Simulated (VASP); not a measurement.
# AgRh4 (Im-3m) in VASP: a series of runs, part 2 of 2

VASP 6.6.1. Earlier steps stand in the parts before.

## (3) Single point, PBE

This run uses another cell than the first one, of 18.86 Å³/atom.

File INCAR:

```
PREC = Accurate
ENCUT = 520
EDIFF = 1E-6
ISMEAR = 0
SIGMA = 0.1
LREAL = F
LASPH = T
NELM = 100
ALGO = Normal
ISIF = 2
LWAVE = F
LCHARG = F
GGA = PE
NBANDS = 44
```

File KPOINTS:

```
regular mesh
0
Gamma
  6 6 6
```

File POSCAR:

```
AgRh4
1.0
   -2.8673500267      2.8673500267      2.8673500267
    2.8673500267     -2.8673500267      2.8673500267
    2.8673500267      2.8673500267     -2.8673500267
Ag Rh
1 4
Direct
    0.0000000000      0.0000000000      0.0000000000
    0.0000000000      0.0000000000      0.5000000000
    0.0000000000      0.5000000000      0.0000000000
    0.5000000000      0.0000000000      0.0000000000
    0.5000000000      0.5000000000      0.5000000000
```

Potentials or basis: VASP PAW PBE potentials, release 64 (Ag, Rh_pv).

Run with:

```
> cat potpaw_PBE.64/Ag/POTCAR potpaw_PBE.64/Rh_pv/POTCAR > POTCAR
> mpirun -np 1 vasp_std > vasp.out
```

OUTCAR:

```text
PREC = Accurate
   ENCUT = 520
   EDIFF = 1E-6
   ISMEAR = 0
   LREAL = F
   LASPH = T
   NELM = 100
   ISIF = 2
   GGA = PE

 ion  position               nearest neighbor table
   1  0.000  0.000  0.000-   2 2.48   3 2.48   4 2.48   5 2.48   2 2.48   3 2.48   4 2.48   5 2.48

   2  0.000  0.000  0.500-   1 2.48   1 2.48   4 2.87   5 2.87   3 2.87   3 2.87   4 2.87   5 2.87

   3  0.000  0.500  0.000-   1 2.48   1 2.48   4 2.87   5 2.87   2 2.87   2 2.87   5 2.87   4 2.87

   4  0.500  0.000  0.000-   1 2.48   1 2.48   3 2.87   5 2.87   5 2.87   2 2.87   2 2.87   3 2.87

   5  0.500  0.500  0.500-   1 2.48   1 2.48   3 2.87   4 2.87   4 2.87   3 2.87   2 2.87   2 2.87

  LATTYP: Found a body centered cubic cell.
 ALAT       =     5.7347000534

  Lattice vectors:

 A1 = (  -2.8673500267,   2.8673500267,   2.8673500267)
 A2 = (   2.8673500267,  -2.8673500267,   2.8673500267)
 A3 = (   2.8673500267,   2.8673500267,  -2.8673500267)

Analysis of symmetry for initial positions (statically):
=====================================================================
 Subroutine PRICEL returns:
 Original cell was already a primitive cell.

 Routine SETGRP: Setting up the symmetry group for a
 body centered cubic supercell.

 Subroutine GETGRP returns: Found 48 space group operations
 (whereof 48 operations were pure point group operations)
 out of a pool of 48 trial point group operations.

The static configuration has the point symmetry O_h .

Analysis of symmetry for dynamics (positions and initial velocities):
=====================================================================
 Subroutine PRICEL returns:
 Original cell was already a primitive cell.

 Routine SETGRP: Setting up the symmetry group for a
 body centered cubic supercell.

 Subroutine GETGRP returns: Found 48 space group operations
 (whereof 48 operations were pure point group operations)
 out of a pool of 48 trial point group operations.

The dynamic configuration has the point symmetry O_h .

 Subroutine INISYM returns: Found 48 space group operations
 (whereof 48 operations are pure point group operations),
 and found     1 'primitive' translations

----------------------------------------------------------------------------------------

                                     Primitive cell

  volume of cell :      94.2979

  direct lattice vectors                    reciprocal lattice vectors
    -2.867350027  2.867350027  2.867350027     0.000000000  0.174377036  0.174377036
     2.867350027 -2.867350027  2.867350027     0.174377036  0.000000000  0.174377036
     2.867350027  2.867350027 -2.867350027     0.174377036  0.174377036  0.000000000

  length of vectors
     4.966395929  4.966395929  4.966395929     0.246606370  0.246606370  0.246606370

  position of ions in fractional coordinates (direct lattice)
     0.000000000  0.000000000  0.000000000
     0.000000000  0.000000000  0.500000000
     0.000000000  0.500000000  0.000000000
     0.500000000  0.000000000  0.000000000
     0.500000000  0.500000000  0.500000000

  ion indices of the primitive-cell ions
   primitive index   ion index
                 1           1
                 2           2
[... 27 lines left out ...]

 Found     16 irreducible k-points:

 Following reciprocal coordinates:
            Coordinates               Weight
  0.000000  0.000000  0.000000      1.000000
  0.166667  0.000000  0.000000     12.000000
  0.333333  0.000000  0.000000     12.000000
  0.500000  0.000000  0.000000      6.000000
  0.166667  0.166667  0.000000     24.000000
  0.333333  0.166667  0.000000     48.000000
[... 8 lines left out ...]
  0.500000  0.500000  0.333333     12.000000
  0.500000  0.500000  0.500000      1.000000
   k-points           NKPTS =     16   k-points in BZ     NKDIM =     16   number of bands    NBANDS=     44
   number of dos      NEDOS =    301   number of ions     NIONS =      5
   total plane-waves  NPLWV =  64000
   dimension x,y,z NGX =    40 NGY =   40 NGZ =   40
   dimension x,y,z NGXF=    80 NGYF=   80 NGZF=   80
   ions per type =               1   4
   NGX,Y,Z   is equivalent  to a cutoff of  13.39, 13.39, 13.39 a.u.
   NGXF,Y,Z  is equivalent  to a cutoff of  26.78, 26.78, 26.78 a.u.
 SYSTEM =  unknown system
   PREC   = accura    normal or accurate (medium, high low for compatibility)
   ISTART =      0    job   : 0-new  1-cont  2-samecut
   ICHARG =      2    charge: 1-file 2-atom 10-const
   ISPIN  =      1    spin polarized calculation?
   LNONCOLLINEAR =      F non collinear calculations
   LSORBIT =      F    spin-orbit coupling
   LASPH  =      T    aspherical Exc in radial PAW
   ENCUT  =  520.0 eV  38.22 Ry    6.18 a.u.   9.23  9.23  9.23*2*pi/ulx,y,z
   NELM   =    100;   NELMIN=  2; NELMDL= -5     # of ELM steps
   EDIFF  = 0.1E-05   stopping-criterion for ELM
   LREAL  =      F    real-space projection
   EDIFFG = 0.1E-04   stopping-criterion for IOM
   NSW    =      0    number of steps for IOM
   IBRION =     -1    ionic relax: 0-MD 1-quasi-New 2-CG
   NFREE  =      0    steps in history (QN), initial steepest desc. (CG)
   ISIF   =      2    stress and relaxation
   ISYM   =      2    0-nonsym 1-usesym 2-fastsym
   POTIM  = 0.5000    time-step for ionic-motion
   TEBEG  =    0.0;   TEEND  =   0.0 temperature during run
   PSTRESS=    0.0 pullay stress
   NELECT =      71.0000    total number of electrons
   NUPDOWN=      -1.0000    fix difference up-down
   EMIN   =  10.00;   EMAX   =-10.00  energy-range for DOS
   EFERMI =   0.00;   METHOD = LEGACY
   ISMEAR =     0;   SIGMA  =   0.10  broadening in eV -4-tet -1-fermi 0-gaus
   EFERMI_NEDOS =   21; number of points for ismear=-14 and -15
   IALGO  =     38    algorithm
   IMIX   =      4    mixing-type and parameters
     AMIX     =   0.40;   BMIX     =  1.00
     AMIX_MAG =   1.60;   BMIX_MAG =  1.00
  volume/ion in A,a.u.               =      18.86       127.27
  Fermi-wavevector in a.u.,A,eV,Ry     =   1.489339  2.814443 30.179501  2.218131
  Thomas-Fermi vector in A             =   2.602260
   LORBIT       =      0    0 simple, 1 ext, 2 COOP (PROOUT), +10 PAW based schemes
   GGA     = PE    functional components
   LHFCALC =     F    Hartree Fock is set to
   AEXX    =    0.0000 exact exchange contribution
   IVDW    =     0    specifies the selected vdW correction
   LEPSILON=     F    determine dielectric tensor
   LRPA    =     F    only Hartree local field effects (RPA)
 non-spin polarized calculation
 Gauss-broadening in eV      SIGMA  =   0.10
  energy-cutoff  :      520.00
  volume of cell :       94.30
 maximum number of plane-waves:      2556
 NGX is ok and might be reduce to    40

 number of electron      70.9999980 magnetization

 Free energy of the ion-electron system (eV)
  ---------------------------------------------------
  ext. energy  EPLUGINS =         0.00000000
  ---------------------------------------------------
  free energy    TOTEN  =       -24.88271272 eV

  energy without entropy =      -24.82098795  energy(sigma->0) =      -24.85185034

 E-fermi :   6.8748     XC(G=0): -11.7542

 val. band max:        6.8724800325   @ k =   0.3333   0.1667   0.1667
 cond. band min:       6.8779286770   @ k =   0.3333   0.0000   0.0000
 fundamental gap:      0.0054486445
 Fermi energy:         6.8747638986

 k-point     1 :       0.0000    0.0000    0.0000
  band No.  band energies     occupation
      1     -39.0816      2.00000
      2     -39.0816      2.00000
      3     -39.0816      2.00000
      4     -38.9095      2.00000
      5     -38.8155      2.00000
      6     -38.8155      2.00000
[... 741 lines left out ...]
     43      10.2876      0.00000
     44      16.3234      0.00000

------------------------ aborting loop because EDIFF is reached ----------------------------------------

  FORCE on cell =-STRESS in cart. coord.  units (eV):
  Direction    XX          YY          ZZ          XY          YZ          ZX
  --------------------------------------------------------------------------------------
  -------------------------------------------------------------------------------------
  Total       -0.0309346     -0.0309346     -0.0309346     -0.0000000      0.0000000     -0.0000000
  in kB       -0.5255966     -0.5255966     -0.5255966     -0.0000000      0.0000000     -0.0000000
  external PRESSURE =      -0.5255966 kB  Pullay stress =       0.0000000 kB

 VOLUME and BASIS-vectors are now :
 -----------------------------------------------------------------------------
  energy-cutoff  :      520.00
  volume of cell :       94.30
      direct lattice vectors                 reciprocal lattice vectors
    -2.867350027  2.867350027  2.867350027     0.000000000  0.174377036  0.174377036
     2.867350027 -2.867350027  2.867350027     0.174377036  0.000000000  0.174377036
     2.867350027  2.867350027 -2.867350027     0.174377036  0.174377036  0.000000000

 POSITION                                       TOTAL-FORCE (eV/Angst)
 -----------------------------------------------------------------------------------
      0.00000      0.00000      0.00000         0.000000     -0.000000     -0.000000
      1.43368      1.43368     -1.43368         0.000000     -0.000000      0.000000
      1.43368     -1.43368      1.43368         0.000000      0.000000     -0.000000
     -1.43368      1.43368      1.43368         0.000000      0.000000      0.000000
      1.43368      1.43368      1.43368        -0.000000      0.000000     -0.000000
 -----------------------------------------------------------------------------------
    total drift:                                0.000000     -0.000000      0.000000

  FREE ENERGIE OF THE ION-ELECTRON SYSTEM (eV)
  ---------------------------------------------------
  free  energy   TOTEN  =       -24.8827127246 eV

  energy  without entropy=      -24.8209879493  energy(sigma->0) =      -24.85185034
```

Run time: 73 s. Hardware: 1 thread of Intel Xeon Platinum 8259CL at 2.50GHz (Skylake/Cascade Lake), shared host; peak memory 0.26 GiB.

Results:

- Free energy: -24.8827 eV
- Pressure: -0.1 GPa
- Band gap on the k mesh: zero (an odd number of electrons rules out a gap without spin polarisation)

Levels at points of the mesh, in eV from the Fermi level:
```tsv
k point	band 32	band 33	band 34	band 35	band 36	band 37	band 38	band 39
(0.00, 0.00, 0.00)	-0.02	0.72	0.72	0.72	1.06	1.06	1.06	2.85
(0.50, 0.00, 0.00)	-1.00	-0.71	-0.49	-0.45	-0.33	-0.24	-0.19	0.76
(0.50, 0.50, 0.50)	-0.87	-0.87	-0.29	0.37	0.37	1.14	1.14	1.17
```

The gap in the log of VASP goes by the Fermi energy; the results here count the filled bands.